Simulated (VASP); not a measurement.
# LaPSe4 (P6/mmm) in VASP: single point with PBE

Aim: the single point of LaPSe4 with PBE.

All numbers are computed with VASP 6.6.1; they aren't measurements. Logs are shortened: lines on timing, memory, paths and dates and some standing lists are left out, and cuts for length are marked.

**1. The cell of the first run**

It takes space group P6/mmm (No. 191, hexagonal). Conventional cell: a = 4.731 Å, b = 4.731 Å, c = 7.538 Å, α = 90.00°, β = 90.00°, γ = 120.00°. Within 4.4 Å of La (site symmetry 6/mmm) lie 12 Se at 3.37 Å and 2 P at 3.77 Å. Within 4.3 Å of P (site symmetry 6/mmm) lie 12 Se at 3.27 Å and 2 La at 3.77 Å. Within 3.6 Å of Se (site symmetry 3m) lie 4 Se at 2.73 to 3.59 Å and 3 P at 3.27 Å and 3 La at 3.37 Å.

**2. Single point, PBE**

The input, INCAR:

```
SYSTEM = LaPSe4
ALGO     = Normal         ! electronic algorithm
EDIFF    = 1E-6           ! SCF threshold, eV
ENCUT    = 500            ! plane-wave cutoff, eV
GGA      = PE             ! functional
GGA_COMPAT= .FALSE.      
ISIF     = 2              ! what is computed and relaxed
ISMEAR   = 0              ! smearing method
LASPH    = .TRUE.         ! aspherical terms in the spheres
LCHARG   = .FALSE.        ! write CHGCAR
LMAXMIX  = 6              ! l up to which the mixer works
LREAL    = .FALSE.        ! projectors in reciprocal space
LWAVE    = .FALSE.        ! write WAVECAR
NBANDS   = 29             ! bands
NELM     = 200            ! most SCF steps
PREC     = Accurate       ! precision mode
SIGMA    = 0.15           ! smearing width, eV
```

The input, KPOINTS:

```
k-points
0
G
  3 3 1
  0 0 0
```

The input, POSCAR:

```
LaPSe4
1.0
    4.7311600744     -0.0000000030      0.0000000000
   -2.3655800346      4.0973048153      0.0000000000
    0.0000000000      0.0000000000      7.5378585570
La P Se
1 1 4
Direct
    0.0000000000      0.0000000000      0.0000000000
    0.0000000000      0.0000000000      0.5000000000
    0.3333333333      0.6666666667      0.7381429917
    0.3333333333      0.6666666667      0.2618570083
    0.6666666667      0.3333333333      0.7381429917
    0.6666666667      0.3333333333      0.2618570083
```

Potentials or basis: VASP PAW PBE potentials, release 64 (La, P, Se).

Command:

```sh
cat potpaw_PBE.64/La/POTCAR potpaw_PBE.64/P/POTCAR potpaw_PBE.64/Se/POTCAR > POTCAR
mpirun -np 1 vasp_std > vasp.out
```

OUTCAR:

```text
SYSTEM = LaPSe4
   EDIFF = 1E-6
   ENCUT = 500
   GGA = PE
   ISIF = 2
   ISMEAR = 0
   LASPH = .TRUE.
   LREAL = .FALSE.
   NELM = 200
   PREC = Accurate

 ion  position               nearest neighbor table
   1  0.000  0.000  0.000-
   2  0.000  0.000  0.500-
   3  0.333  0.667  0.738-   5 2.73   5 2.73   5 2.73
   4  0.333  0.667  0.262-   6 2.73   6 2.73   6 2.73
   5  0.667  0.333  0.738-   3 2.73   3 2.73   3 2.73
   6  0.667  0.333  0.262-   4 2.73   4 2.73   4 2.73

  LATTYP: Found a hexagonal cell.
 ALAT       =     4.7311600744
 C/A-ratio  =     1.5932368465

  Lattice vectors:

 A1 = (   4.7311600744,  -0.0000000030,   0.0000000000)
 A2 = (  -2.3655800346,   4.0973048153,   0.0000000000)
 A3 = (   0.0000000000,   0.0000000000,   7.5378585570)

Analysis of symmetry for initial positions (statically):
=====================================================================
 Subroutine PRICEL returns:
 Original cell was already a primitive cell.

 Routine SETGRP: Setting up the symmetry group for a
 hexagonal supercell.

 Subroutine GETGRP returns: Found 24 space group operations
 (whereof 24 operations were pure point group operations)
 out of a pool of 24 trial point group operations.

The static configuration has the point symmetry D_6h.

Analysis of symmetry for dynamics (positions and initial velocities):
=====================================================================
 Subroutine PRICEL returns:
 Original cell was already a primitive cell.

 Routine SETGRP: Setting up the symmetry group for a
 hexagonal supercell.

 Subroutine GETGRP returns: Found 24 space group operations
 (whereof 24 operations were pure point group operations)
 out of a pool of 24 trial point group operations.

The dynamic configuration has the point symmetry D_6h.

 Subroutine INISYM returns: Found 24 space group operations
 (whereof 24 operations are pure point group operations),
 and found     1 'primitive' translations

----------------------------------------------------------------------------------------

                                     Primitive cell

  volume of cell :     146.1214

[... 72 lines left out ...]
   ENCUT  =  500.0 eV  36.75 Ry    6.06 a.u.   8.63  8.63 13.74*2*pi/ulx,y,z
   NELM   =    200;   NELMIN=  2; NELMDL= -5     # of ELM steps
   EDIFF  = 0.1E-05   stopping-criterion for ELM
   LREAL  =      F    real-space projection
   EDIFFG = 0.1E-04   stopping-criterion for IOM
   NSW    =      0    number of steps for IOM
   IBRION =     -1    ionic relax: 0-MD 1-quasi-New 2-CG
   NFREE  =      0    steps in history (QN), initial steepest desc. (CG)
   ISIF   =      2    stress and relaxation
   ISYM   =      2    0-nonsym 1-usesym 2-fastsym
   POTIM  = 0.5000    time-step for ionic-motion
   TEBEG  =    0.0;   TEEND  =   0.0 temperature during run
   PSTRESS=    0.0 pullay stress
   NELECT =      40.0000    total number of electrons
   NUPDOWN=      -1.0000    fix difference up-down
   EMIN   =  10.00;   EMAX   =-10.00  energy-range for DOS
   EFERMI =   0.00;   METHOD = LEGACY
   ISMEAR =     0;   SIGMA  =   0.15  broadening in eV -4-tet -1-fermi 0-gaus
   EFERMI_NEDOS =   21; number of points for ismear=-14 and -15
   IALGO  =     38    algorithm
   IMIX   =      4    mixing-type and parameters
     AMIX     =   0.40;   BMIX     =  1.00
     AMIX_MAG =   1.60;   BMIX_MAG =  1.00
  volume/ion in A,a.u.               =      24.35       164.35
  Fermi-wavevector in a.u.,A,eV,Ry     =   1.062976  2.008734 15.373472  1.129918
  Thomas-Fermi vector in A             =   2.198445
   LORBIT       =      0    0 simple, 1 ext, 2 COOP (PROOUT), +10 PAW based schemes
   GGA     = PE    functional components
   LHFCALC =     F    Hartree Fock is set to
   AEXX    =    0.0000 exact exchange contribution
   IVDW    =     0    specifies the selected vdW correction
   LEPSILON=     F    determine dielectric tensor
   LRPA    =     F    only Hartree local field effects (RPA)
 non-spin polarized calculation
 Gauss-broadening in eV      SIGMA  =   0.15
  energy-cutoff  :      500.00
  volume of cell :      146.12
 maximum number of plane-waves:      3713
 NGX is ok and might be reduce to    36
   NGX = 17   NGY = 17   NGZ = 27

 number of electron      39.9999998 magnetization

 Free energy of the ion-electron system (eV)
  ---------------------------------------------------
  ext. energy  EPLUGINS =         0.00000000
  ---------------------------------------------------
  free energy    TOTEN  =       -24.09077459 eV

  energy without entropy =      -24.05158958  energy(sigma->0) =      -24.07118208

 E-fermi :   5.6475     XC(G=0):  -9.8588

 val. band max:        5.6053324681   @ k =   0.0000   0.0000   0.0000
 cond. band min:       5.9096039517   @ k =   0.3333   0.0000   0.0000
 fundamental gap:      0.3042714836
 Fermi energy:         5.6474521690

 k-point     1 :       0.0000    0.0000    0.0000
  band No.  band energies     occupation
      1     -27.6014      2.00000
      2     -11.4731      2.00000
      3     -11.2569      2.00000
      4     -11.2569      2.00000
      5      -9.2915      2.00000
      6      -8.5163      2.00000
[... 85 lines left out ...]
     28       7.4065      0.00000
     29       7.4272      0.00000

------------------------ aborting loop because EDIFF is reached ----------------------------------------

  FORCE on cell =-STRESS in cart. coord.  units (eV):
  Direction    XX          YY          ZZ          XY          YZ          ZX
  --------------------------------------------------------------------------------------
  -------------------------------------------------------------------------------------
  Total        0.0778948      0.0778948      0.2725557      0.0000000      0.0000000      0.0000000
  in kB        0.8540934      0.8540934      2.9884909      0.0000000      0.0000000      0.0000000
  external PRESSURE =       1.5655593 kB  Pullay stress =       0.0000000 kB

 VOLUME and BASIS-vectors are now :
 -----------------------------------------------------------------------------
  energy-cutoff  :      500.00
  volume of cell :      146.12
      direct lattice vectors                 reciprocal lattice vectors
     4.731160074 -0.000000003  0.000000000     0.211364652  0.122031438  0.000000000
    -2.365580035  4.097304815  0.000000000     0.000000000  0.244062877  0.000000000
     0.000000000  0.000000000  7.537858557     0.000000000  0.000000000  0.132663673

 POSITION                                       TOTAL-FORCE (eV/Angst)
 -----------------------------------------------------------------------------------
      0.00000      0.00000      0.00000         0.000000     -0.000000      0.000000
      0.00000      0.00000      3.76893         0.000000     -0.000000      0.000000
      0.00000      2.73154      5.56402        -0.000000      0.000000      0.026026
      0.00000      2.73154      1.97384        -0.000000      0.000000     -0.026026
      2.36558      1.36577      5.56402         0.000000      0.000000      0.026026
      2.36558      1.36577      1.97384         0.000000     -0.000000     -0.026026
 -----------------------------------------------------------------------------------
    total drift:                                0.000000      0.000000      0.000000

  FREE ENERGIE OF THE ION-ELECTRON SYSTEM (eV)
  ---------------------------------------------------
  free  energy   TOTEN  =       -24.0907745874 eV

  energy  without entropy=      -24.0515895780  energy(sigma->0) =      -24.07118208
```

Run time: 16 s. Hardware: 1 thread of Intel Xeon 6975P-C (Granite Rapids), shared host; peak memory 0.26 GiB.

What came out:

* Free energy: -24.0908 eV
* Pressure: 0.2 GPa
* Largest force: 0.026 eV/Å

Forces in eV/Å, atoms in the order of the input:
```
La   0.000  0.000  0.000
P    0.000  0.000  0.000
Se   0.000  0.000  0.026
Se   0.000  0.000 -0.026
Se   0.000  0.000  0.026
Se   0.000  0.000 -0.026
```

Caveat: the k points lie up to 0.83 Å⁻¹ apart; spin-orbit coupling is left out, which moves the levels of the heavy elements.
